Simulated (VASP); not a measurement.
Write the native input for VASP 6.6.1 that does the following.

```yaml
Task: single point
Functional: r2SCAN
Dispersion: rVV10
Potentials_or_basis: VASP PAW PBE potentials, release 64 (Hf_pv, N)
Cutoff: 660 eV
k_mesh: 16 × 16 × 16
Occupations: gaussian, width 0.1 eV
Spin: no spin polarisation
Dipole_correction: no
Further_INCAR_settings: ALGO = Normal; EDIFF = 1e-06; NBANDS = 14
```

The system is HfN.

```xyz
2
Lattice="0.0000 2.2576 2.2576 2.2576 0.0000 2.2576 2.2576 2.2576 0.0000" Properties=species:S:1:pos:R:3 pbc="T T T"
Hf    0.0000    0.0000    0.0000
N     2.2576    2.2576    2.2576
```

The input as run:

POSCAR

```
HfN
1.0
    0.0000000000      2.2576361681      2.2576361681
    2.2576361681      0.0000000000      2.2576361681
    2.2576361681      2.2576361681      0.0000000000
Hf N
1 1
Direct
    0.0000000000      0.0000000000      0.0000000000
    0.5000000000      0.5000000000      0.5000000000
```

INCAR.step1

```
SYSTEM = HfN
PREC = Accurate ; ENCUT = 660
ISMEAR = 0 ; SIGMA = 0.1
LREAL = .FALSE. ; LASPH = .TRUE.
NELM = 120 ; NBANDS = 14
GGA = PE ; ALGO = Normal
EDIFF = 1E-5 ; LWAVE = .TRUE.
LCHARG = .FALSE. ; GGA_COMPAT = .FALSE.
```

INCAR.step2

```
SYSTEM = HfN
PREC = Accurate ; ENCUT = 660
EDIFF = 1E-6 ; ISMEAR = 0
SIGMA = 0.1 ; LREAL = .FALSE.
LASPH = .TRUE. ; NELM = 120
ALGO = Normal ; ISIF = 2
LWAVE = .FALSE. ; LCHARG = .FALSE.
METAGGA = R2SCAN ; LMIXTAU = .TRUE.
LUSE_VDW = .TRUE. ; IVDW_NL = 2
BPARAM = 11.95 ; CPARAM = 0.0093
NBANDS = 14 ; ISTART = 1
GGA_COMPAT = .FALSE.
```

KPOINTS

```
Automatic mesh
0
G
  16 16 16
  0 0 0
```

Potentials or basis: VASP PAW PBE potentials, release 64 (Hf_pv, N).

Run with:

```console
$ cat potpaw_PBE.64/Hf_pv/POTCAR potpaw_PBE.64/N/POTCAR > POTCAR
$ cp INCAR.step1 INCAR
$ mpirun -np 1 vasp_std > vasp.out
$ cp INCAR.step2 INCAR
$ mpirun -np 1 vasp_std > vasp.out
```

Results of the run:

```yaml
Pressure: -2.0 GPa
Band_gap_on_the_k_mesh: zero (an odd number of electrons rules out a gap without spin polarisation)
```

Caveat: the PAW data sets were made with another functional, which shifts forces and pressure a little; spin-orbit coupling is left out, which moves the levels of the heavy elements; an odd number of electrons without spin polarisation forces a metal; a magnetic or distorted state may lie lower.

Run time: 7.6 min on 1 thread of Intel(R) Xeon(R) Processor (Emerald Rapids), on a shared host, peak memory 0.32 GiB.
